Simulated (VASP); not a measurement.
# BiC (Fm-3m) in VASP: further runs

BiC is run at these levels: PBE; tasks: single point, relaxation of cell and atoms.

Program: VASP 6.6.1. These are calculated values, not measurements. Logs are shortened: lines on timing, memory, paths and dates and some standing lists are left out, and cuts for length are marked.

## (1) The cell of the first run

The structure is cubic, space group Fm-3m (No. 225). The conventional cell has a = 5.141 Å, b = 5.141 Å, c = 5.141 Å, α = 90.00°, β = 90.00°, γ = 90.00°. Bi (site symmetry m-3m) has 6 C at 2.57 Å within 3.4 Å. Within 3.4 Å of C (site symmetry m-3m) lie 6 Bi at 2.57 Å.

## (2) Single point, PBE

Contents of INCAR:

```
PREC     = Accurate       # precision mode
ENCUT    = 600            # plane-wave cutoff, eV
EDIFF    = 1E-6           # SCF threshold, eV
ISMEAR   = 0              # smearing method
SIGMA    = 0.1            # smearing width, eV
LREAL    = F              # projectors in reciprocal space
LASPH    = T              # aspherical terms in the spheres
NELM     = 120            # most SCF steps
ALGO     = Normal         # electronic algorithm
ISIF     = 2              # what is computed and relaxed
LWAVE    = F              # write WAVECAR
LCHARG   = F              # write CHGCAR
GGA      = PE             # functional
NBANDS   = 16             # bands
GGA_COMPAT= F
```

Contents of KPOINTS:

```
regular mesh
0
Gamma
  6 6 6
```

Contents of POSCAR:

```
BiC
1.0
    0.0000000000      2.5705217306      2.5705217306
    2.5705217306      0.0000000000      2.5705217306
    2.5705217306      2.5705217306      0.0000000000
Bi C
1 1
Direct
    0.0000000000      0.0000000000      0.0000000000
    0.5000000000      0.5000000000      0.5000000000
```

Potentials or basis: VASP PAW PBE potentials, release 64 (Bi_d, C).

Started as:

```sh
$ cat potpaw_PBE.64/Bi_d/POTCAR potpaw_PBE.64/C/POTCAR > POTCAR
$ mpirun -np 1 vasp_std > vasp.out
```

OUTCAR:

```text
PREC = Accurate
   ENCUT = 600
   EDIFF = 1E-6
   ISMEAR = 0
   LREAL = F
   LASPH = T
   NELM = 120
   ISIF = 2
   GGA = PE

 ion  position               nearest neighbor table
   1  0.000  0.000  0.000-   2 2.57   2 2.57   2 2.57   2 2.57   2 2.57   2 2.57
   2  0.500  0.500  0.500-   1 2.57   1 2.57   1 2.57   1 2.57   1 2.57   1 2.57

  LATTYP: Found a face centered cubic cell.
 ALAT       =     5.1410434612

  Lattice vectors:

 A1 = (   0.0000000000,   2.5705217306,   2.5705217306)
 A2 = (   2.5705217306,   0.0000000000,   2.5705217306)
 A3 = (   2.5705217306,   2.5705217306,   0.0000000000)

Analysis of symmetry for initial positions (statically):
=====================================================================
 Subroutine PRICEL returns:
 Original cell was already a primitive cell.

 Routine SETGRP: Setting up the symmetry group for a
 face centered cubic supercell.

 Subroutine GETGRP returns: Found 48 space group operations
 (whereof 48 operations were pure point group operations)
 out of a pool of 48 trial point group operations.

The static configuration has the point symmetry O_h .

Analysis of symmetry for dynamics (positions and initial velocities):
=====================================================================
 Subroutine PRICEL returns:
 Original cell was already a primitive cell.

 Routine SETGRP: Setting up the symmetry group for a
 face centered cubic supercell.

 Subroutine GETGRP returns: Found 48 space group operations
 (whereof 48 operations were pure point group operations)
 out of a pool of 48 trial point group operations.

The dynamic configuration has the point symmetry O_h .

 Subroutine INISYM returns: Found 48 space group operations
 (whereof 48 operations are pure point group operations),
 and found     1 'primitive' translations

----------------------------------------------------------------------------------------

                                     Primitive cell

  volume of cell :      33.9699

  direct lattice vectors                    reciprocal lattice vectors
     0.000000000  2.570521731  2.570521731    -0.194513041  0.194513041  0.194513041
     2.570521731  0.000000000  2.570521731     0.194513041 -0.194513041  0.194513041
     2.570521731  2.570521731  0.000000000     0.194513041  0.194513041 -0.194513041

  length of vectors
     3.635266694  3.635266694  3.635266694     0.336906471  0.336906471  0.336906471

  position of ions in fractional coordinates (direct lattice)
     0.000000000  0.000000000  0.000000000
     0.500000000  0.500000000  0.500000000

  ion indices of the primitive-cell ions
   primitive index   ion index
                 1           1
                 2           2

----------------------------------------------------------------------------------------

 KPOINTS: regular mesh

Automatic generation of k-mesh.
 Grid dimensions read from file:
 generate k-points for:    6    6    6

 Generating k-lattice:

  Cartesian coordinates                     Fractional coordinates (reciprocal lattice)
    -0.032418840  0.032418840  0.032418840     0.166666667  0.000000000  0.000000000
     0.032418840 -0.032418840  0.032418840     0.000000000  0.166666667  0.000000000
     0.032418840  0.032418840 -0.032418840     0.000000000  0.000000000  0.166666667

  Length of vectors
     0.056151078  0.056151078  0.056151078

  Shift w.r.t. Gamma in fractional coordinates (k-lattice)
     0.000000000  0.000000000  0.000000000

 Subroutine IBZKPT returns following result:
 ===========================================

 Found     16 irreducible k-points:

 Following reciprocal coordinates:
            Coordinates               Weight
  0.000000  0.000000  0.000000      1.000000
  0.166667  0.000000  0.000000      8.000000
  0.333333  0.000000  0.000000      8.000000
  0.500000  0.000000  0.000000      4.000000
  0.166667  0.166667  0.000000      6.000000
  0.333333  0.166667  0.000000     24.000000
[... 8 lines left out ...]
 -0.333333  0.333333  0.166667     24.000000
 -0.333333  0.500000  0.166667     12.000000
   k-points           NKPTS =     16   k-points in BZ     NKDIM =     16   number of bands    NBANDS=     16
   number of dos      NEDOS =    301   number of ions     NIONS =      2
   total plane-waves  NPLWV =  27000
   dimension x,y,z NGX =    30 NGY =   30 NGZ =   30
   dimension x,y,z NGXF=    60 NGYF=   60 NGZF=   60
   ions per type =               1   1
   NGX,Y,Z   is equivalent  to a cutoff of  13.72, 13.72, 13.72 a.u.
   NGXF,Y,Z  is equivalent  to a cutoff of  27.44, 27.44, 27.44 a.u.
 SYSTEM =  unknown system
   PREC   = accura    normal or accurate (medium, high low for compatibility)
   ISTART =      0    job   : 0-new  1-cont  2-samecut
   ICHARG =      2    charge: 1-file 2-atom 10-const
   ISPIN  =      1    spin polarized calculation?
   LNONCOLLINEAR =      F non collinear calculations
   LSORBIT =      F    spin-orbit coupling
   LASPH  =      T    aspherical Exc in radial PAW
   ENCUT  =  600.0 eV  44.10 Ry    6.64 a.u.   7.26  7.26  7.26*2*pi/ulx,y,z
   NELM   =    120;   NELMIN=  2; NELMDL= -5     # of ELM steps
   EDIFF  = 0.1E-05   stopping-criterion for ELM
   LREAL  =      F    real-space projection
   EDIFFG = 0.1E-04   stopping-criterion for IOM
   NSW    =      0    number of steps for IOM
   IBRION =     -1    ionic relax: 0-MD 1-quasi-New 2-CG
   NFREE  =      0    steps in history (QN), initial steepest desc. (CG)
   ISIF   =      2    stress and relaxation
   ISYM   =      2    0-nonsym 1-usesym 2-fastsym
   POTIM  = 0.5000    time-step for ionic-motion
   TEBEG  =    0.0;   TEEND  =   0.0 temperature during run
   PSTRESS=    0.0 pullay stress
   NELECT =      19.0000    total number of electrons
   NUPDOWN=      -1.0000    fix difference up-down
   EMIN   =  10.00;   EMAX   =-10.00  energy-range for DOS
   EFERMI =   0.00;   METHOD = LEGACY
   ISMEAR =     0;   SIGMA  =   0.10  broadening in eV -4-tet -1-fermi 0-gaus
   EFERMI_NEDOS =   21; number of points for ismear=-14 and -15
   IALGO  =     38    algorithm
   IMIX   =      4    mixing-type and parameters
     AMIX     =   0.40;   BMIX     =  1.00
     AMIX_MAG =   1.60;   BMIX_MAG =  1.00
  volume/ion in A,a.u.               =      16.98       114.62
  Fermi-wavevector in a.u.,A,eV,Ry     =   1.348843  2.548944 24.754135  1.819378
  Thomas-Fermi vector in A             =   2.476479
   LORBIT       =      0    0 simple, 1 ext, 2 COOP (PROOUT), +10 PAW based schemes
   GGA     = PE    functional components
   LHFCALC =     F    Hartree Fock is set to
   AEXX    =    0.0000 exact exchange contribution
   IVDW    =     0    specifies the selected vdW correction
   LEPSILON=     F    determine dielectric tensor
   LRPA    =     F    only Hartree local field effects (RPA)
 non-spin polarized calculation
 Gauss-broadening in eV      SIGMA  =   0.10
  energy-cutoff  :      600.00
  volume of cell :       33.97
 maximum number of plane-waves:      1158
 NGX is ok and might be reduce to    30

 number of electron      19.0000000 magnetization

 Free energy of the ion-electron system (eV)
  ---------------------------------------------------
  ext. energy  EPLUGINS =         0.00000000
  ---------------------------------------------------
  free energy    TOTEN  =        -9.67692302 eV

  energy without entropy =       -9.66676400  energy(sigma->0) =       -9.67184351

 E-fermi :   8.6646     XC(G=0): -11.3082

 val. band max:        8.6503548892   @ k =  -0.1667   0.1667   0.0000
 cond. band min:       8.6927019575   @ k =   0.5000   0.3333   0.1667
 fundamental gap:      0.0423470683
 Fermi energy:         8.6645766877

 k-point     1 :       0.0000    0.0000    0.0000
  band No.  band energies     occupation
      1     -14.0180      2.00000
      2     -14.0180      2.00000
      3     -14.0180      2.00000
      4     -13.9489      2.00000
      5     -13.9489      2.00000
      6      -6.2786      2.00000
[... 8 lines left out ...]
     15      18.0655      0.00000
     16      18.0655      0.00000

 k-point     2 :       0.1667    0.0000    0.0000
  band No.  band energies     occupation
      1     -14.0157      2.00000
      2     -14.0057      2.00000
      3     -14.0057      2.00000
      4     -13.9501      2.00000
      5     -13.9501      2.00000
      6      -5.8171      2.00000
[... 8 lines left out ...]
     15      18.9034      0.00000
     16      18.9034      0.00000

 k-point     3 :       0.3333    0.0000    0.0000
  band No.  band energies     occupation
      1     -14.0129      2.00000
      2     -14.0097      2.00000
      3     -14.0097      2.00000
      4     -13.9233      2.00000
      5     -13.9233      2.00000
      6      -4.4489      2.00000
[... 8 lines left out ...]
     15      20.8086      0.00000
     16      20.8086      0.00000

 k-point     4 :       0.5000    0.0000    0.0000
  band No.  band energies     occupation
      1     -14.0189      2.00000
      2     -14.0189      2.00000
      3     -14.0123      2.00000
      4     -13.9025      2.00000
      5     -13.9025      2.00000
      6      -2.5453      2.00000
[... 8 lines left out ...]
     15      22.9006      0.00000
     16      23.2292      0.00000
[... 172 lines left out ...]
 k-point    14 :       0.5000    0.3333    0.1667
  band No.  band energies     occupation
      1     -14.0264      2.00000
      2     -14.0215      2.00000
      3     -13.9676      2.00000
      4     -13.9249      2.00000
      5     -13.9133      2.00000
      6      -3.2953      2.00000
[... 8 lines left out ...]
     15      22.0624      0.00000
     16      23.0400      0.00000

 k-point    15 :      -0.3333    0.3333    0.1667
  band No.  band energies     occupation
      1     -14.0345      2.00000
      2     -13.9938      2.00000
      3     -13.9631      2.00000
      4     -13.9458      2.00000
      5     -13.9030      2.00000
      6      -1.6606      2.00000
[... 8 lines left out ...]
     15      19.4665      0.00000
     16      23.7138      0.00000

 k-point    16 :      -0.3333    0.5000    0.1667
  band No.  band energies     occupation
      1     -14.0525      2.00000
      2     -14.0302      2.00000
      3     -13.9383      2.00000
      4     -13.9238      2.00000
      5     -13.8902      2.00000
      6      -1.6030      2.00000
[... 8 lines left out ...]
     15      21.5380      0.00000
     16      26.0630      0.00000

------------------------ aborting loop because EDIFF is reached ----------------------------------------

  FORCE on cell =-STRESS in cart. coord.  units (eV):
  Direction    XX          YY          ZZ          XY          YZ          ZX
  --------------------------------------------------------------------------------------
  -------------------------------------------------------------------------------------
  Total        0.0101214      0.0101214      0.0101214      0.0000000      0.0000000     -0.0000000
  in kB        0.4773710      0.4773710      0.4773710      0.0000000      0.0000000     -0.0000000
  external PRESSURE =       0.4773710 kB  Pullay stress =       0.0000000 kB

 VOLUME and BASIS-vectors are now :
 -----------------------------------------------------------------------------
  energy-cutoff  :      600.00
  volume of cell :       33.97
      direct lattice vectors                 reciprocal lattice vectors
     0.000000000  2.570521731  2.570521731    -0.194513041  0.194513041  0.194513041
     2.570521731  0.000000000  2.570521731     0.194513041 -0.194513041  0.194513041
     2.570521731  2.570521731  0.000000000     0.194513041  0.194513041 -0.194513041

 POSITION                                       TOTAL-FORCE (eV/Angst)
 -----------------------------------------------------------------------------------
      0.00000      0.00000      0.00000         0.000000      0.000000      0.000000
      2.57052      2.57052      2.57052        -0.000000      0.000000     -0.000000
 -----------------------------------------------------------------------------------
    total drift:                               -0.000000      0.000000      0.000000

  FREE ENERGIE OF THE ION-ELECTRON SYSTEM (eV)
  ---------------------------------------------------
  free  energy   TOTEN  =        -9.6769230226 eV

  energy  without entropy=       -9.6667640018  energy(sigma->0) =       -9.67184351
```

Wall time 14 s (1 thread of Intel Xeon 8259CL, shared host); peak memory 0.17 GiB.

What came out:

| Item | Value |
| --- | --- |
| Free energy | -9.6769 eV |
| Pressure | 0.0 GPa |
| Band gap on the k mesh | zero (an odd number of electrons rules out a gap without spin polarisation) |

Caveat: spin-orbit coupling is left out, which moves the levels of the heavy elements; an odd number of electrons without spin polarisation forces a metal; a magnetic or distorted state may lie lower.

## (3) Single point, PBE

This run uses another cell than the first one, of 19.46 Å³/atom.

Contents of INCAR:

```
ALGO = Normal
EDIFF = 1E-6
ENCUT = 600
GGA = PE
GGA_COMPAT = False
ISIF = 2
ISMEAR = 0
LASPH = True
LCHARG = False
LREAL = False
LWAVE = False
NBANDS = 16
NELM = 120
PREC = Accurate
SIGMA = 0.1
```

Contents of KPOINTS:

```
k-points
0
Gamma
  6 6 6
```

Contents of POSCAR:

```
BiC
1.0
    0.0000000000      2.6899353926      2.6899353926
    2.6899353926      0.0000000000      2.6899353926
    2.6899353926      2.6899353926      0.0000000000
Bi C
1 1
Direct
    0.0000000000      0.0000000000      0.0000000000
    0.5000000000      0.5000000000      0.5000000000
```

Potentials or basis: VASP PAW PBE potentials, release 64 (Bi_d, C).

Started as:

```sh
$ cat potpaw_PBE.64/Bi_d/POTCAR potpaw_PBE.64/C/POTCAR > POTCAR
$ mpirun -np 1 vasp_std > vasp.out
```

Wall time 16 s (1 thread of Intel Xeon 8259CL, shared host); peak memory 0.17 GiB.

Results (log left out):

```yaml
Free_energy: -9.5055 eV
Pressure: -10.1 GPa
Band_gap_on_the_k_mesh: zero (an odd number of electrons rules out a gap without spin polarisation)
```

Levels at points of the mesh, in eV from the Fermi level:
| k point | band 6 | band 7 | band 8 | band 9 | band 10 | band 11 | band 12 | band 13 | band 14 | band 15 |
| --- | --- | --- | --- | --- | --- | --- | --- | --- | --- | --- |
| (0.00, 0.00, 0.00) | -13.78 | -4.21 | -0.62 | -0.62 | -0.62 | 5.93 | 5.93 | 5.93 | 9.06 | 9.06 |
| (0.50, 0.00, 0.00) | -10.71 | -9.77 | 0.09 | 0.09 | 0.85 | 1.68 | 2.33 | 2.33 | 9.52 | 13.30 |
| (0.50, 0.50, 0.00) | -10.41 | -7.09 | -5.39 | -2.68 | -2.68 | 4.83 | 6.53 | 6.59 | 6.59 | 15.20 |

Caveat: the cell stands under tension; spin-orbit coupling is left out, which moves the levels of the heavy elements; an odd number of electrons without spin polarisation forces a metal; a magnetic or distorted state may lie lower.

(Continued in part 2 of 2.)

The gap in the log of VASP goes by the Fermi energy; the results here count the filled bands.